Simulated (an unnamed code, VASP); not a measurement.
## Two plane-wave programs on CdH

INCAR

```
SYSTEM = CdH
PREC     = Accurate       ! precision mode
ENCUT    = 600            ! plane-wave cutoff, eV
EDIFF    = 1E-6           ! SCF threshold, eV
ISMEAR   = 0              ! smearing method
SIGMA    = 0.1            ! smearing width, eV
LREAL    = .False.        ! projectors in reciprocal space
LASPH    = .True.         ! aspherical terms in the spheres
NELM     = 100            ! most SCF steps
ALGO     = Normal         ! electronic algorithm
ISIF     = 3              ! what is computed and relaxed
LWAVE    = .False.        ! write WAVECAR
LCHARG   = .False.        ! write CHGCAR
GGA      = PE             ! functional
IBRION   = 2              ! ionic algorithm
NSW      = 90             ! ionic steps
EDIFFG   = -0.0325        ! ionic threshold
```

KPOINTS

```
regular mesh
0
Gamma
  6 6 6
  0 0 0
```

The input POSCAR:

```
CdH
1.0
    1.6674371814      0.9626953055      2.3955649839
   -1.6674371814      0.9626953055      2.3955649839
    0.0000000000     -1.9253906110      2.3955649839
Cd H
1 1
Direct
    0.0000000000      0.0000000000      0.0000000000
    0.5000000000      0.5000000000      0.5000000000
```

Input for the unnamed code:

```yaml
crystal:
  lattice:
    - [1.6674371814, 0.9626953055, 2.3955649839]
    - [-1.6674371814, 0.9626953055, 2.3955649839]
    - [0.0, -1.925390611, 2.3955649839]
  atoms:
    - { symbol: Cd, position: [0.0, 0.0, 0.0] }
    - { symbol: H, position: [0.5, 0.5, 0.5] }
basis:
  ecutwfc: 420
kpoints:
  mp_grid: { grid: [6, 6, 6] }
hamiltonian:
  xc: pbe
scf:
  occupations: { method: gaussian, width: 0.1 }
output:
  forces: true
  stress: true
  eigenvalues: true
relax:
  adjacent_minimum: "off"
  f_tol: 0.0325
  max_steps: 70
  cell: { stress_tol: 0.24 }
```

Alike in both runs: task relaxation of cell and atoms; functional PBE; k mesh 6 × 6 × 6; occupations gaussian, width 0.1 eV; no spin polarisation.

|  | VASP | unnamed code |
| --- | --- | --- |
| version | VASP 6.6.1 | unnamed code |
| potentials or method | VASP PAW PBE potentials, release 64 (Cd, H) | scalar-relativistic, plane waves, PAW |
| plane-wave cutoff (eV) | 600 | 420 |
| valence electrons in the cell | 13 | 21 |

VASP gave:

| Quantity | Value |
| --- | --- |
| gap on the k mesh at the Fermi level, each at its own relaxed structure (eV) | none |
| relaxed volume (Å³/atom) | 13.83 |
| relaxed length of the cell vector where the two differ most in proportion (Å) | 3.148 |

Q: Estimate the unnamed code's values.

A: gap on the k mesh at the Fermi level, each at its own relaxed structure (eV): none; relaxed volume (Å³/atom): 13.78; relaxed length of the cell vector where the two differ most in proportion (Å): 3.145.

A gap of «none» marks a metal or a gap that the smearing closes. VASP's potentials hold 13 valence electrons a cell and the unnamed code's 21, so a difference there can come from the potentials and not from the codes.

The k mesh is coarse, so the values compare programs but aren't converged. Noted on VASP's run: the volume moved by over 15 %.

Run times:

- unnamed code: 3.6 s of wall time on 2 threads of an Arm Neoverse V2, started by `dft run input.yaml --threads 2 --pin off --max-ram 5120MiB --backend cpu --events-out ev --progress --plain --runs-dir out`.

Each run was timed once on a host shared with other jobs, which can slow it. The unnamed code's time covers its whole relaxation, of 9 steps. The unnamed code was a development build. These times show the scale of the cost.
